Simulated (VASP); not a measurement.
Wanted: the native input for a VASP 6.6.1 run.

| Quantity | Value |
| --- | --- |
| Task | single point |
| Functional | PBEsol |
| Potentials or basis | VASP PAW PBE potentials, release 64 (Pb_d, C, Se) |
| Cutoff | 600 eV |
| k mesh | 4 × 4 × 4 |
| Occupations | gaussian, width 0.05 eV |
| Spin | no spin polarisation |
| Dipole correction | no |
| Further INCAR settings | ALGO = Normal; EDIFF = 1e-06; NBANDS = 26 |

The structure of PbCSe3 lies in POSCAR:

```
PbCSe3
1.0
    4.5705166528      0.0000000000      0.0000000000
    0.0000000000      4.5705166528      0.0000000000
    0.0000000000      0.0000000000      4.5705166528
Pb C Se
1 1 3
Direct
    0.0000000000      0.0000000000      0.0000000000
    0.5000000000      0.5000000000      0.5000000000
    0.5000000000      0.5000000000      0.0000000000
    0.5000000000      0.0000000000      0.5000000000
    0.0000000000      0.5000000000      0.5000000000
```

The input as run:

INCAR

```
SYSTEM = PbCSe3
  PREC = Accurate
  ENCUT = 600
  EDIFF = 1E-6
  ISMEAR = 0
  SIGMA = 0.05
  LREAL = .FALSE.
  LASPH = .TRUE.
  NELM = 120
  ALGO = Normal
  ISIF = 2
  LWAVE = .FALSE.
  LCHARG = .FALSE.
  GGA = PS
  NBANDS = 26
  GGA_COMPAT = .FALSE.
```

KPOINTS

```
regular mesh
0
G
  4 4 4
  0 0 0
```

Potentials or basis: VASP PAW PBE potentials, release 64 (Pb_d, C, Se).

The run is started by

```bash
$ cat potpaw_PBE.64/Pb_d/POTCAR potpaw_PBE.64/C/POTCAR potpaw_PBE.64/Se/POTCAR > POTCAR
$ mpirun -np 1 vasp_std > vasp.out
```

It gave:

| Item | Value |
| --- | --- |
| Pressure | 0.3 GPa |
| Band gap on the k mesh | zero (bands 18 and 19 overlap by 1.43 eV) |

Caveat: the PAW data sets were made with another functional, which shifts forces and pressure a little; spin-orbit coupling is left out, which moves the levels of the heavy elements.

Run time: 41 s on 1 thread of Intel Xeon 8481C, on a shared host, peak memory 0.25 GiB.
